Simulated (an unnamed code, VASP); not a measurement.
# Two plane-wave programs on C

```
CELL_PARAMETERS angstrom
2.48330 0.00000 0.00000
-1.24165 2.15060 0.00000
0.00000 0.00000 4.13629
ATOMIC_POSITIONS crystal
C 0.33333 0.66667 0.06283
C 0.66667 0.33333 0.56283
C 0.33333 0.66667 0.43717
C 0.66667 0.33333 0.93717
```

Alike in both runs: task single point; functional LDA; k mesh 13 × 13 × 7; occupations fermi-dirac, width 0.05 eV; no spin polarisation.

|  | VASP | unnamed code |
| --- | --- | --- |
| version | VASP 6.6.1 | unnamed code |
| potentials or method | VASP PAW LDA potentials, release 64 (C_h) | plane waves (420 eV) with PAW, scalar-relativistic |
| plane-wave cutoff (eV) | 1300 | 420 |
| valence electrons in the cell | 16 | 16 |

The unnamed code gave:

```
pressure (GPa) : 0.0
```

Question: What did VASP give for the same quantities?

Answer: Pressure (GPa): 0.9.

The unnamed code warns that its potentials were made for another functional, while VASP's fit it. LDA's correlation is that of Perdew and Zunger in VASP and of Perdew and Wang (1992) in the unnamed code.
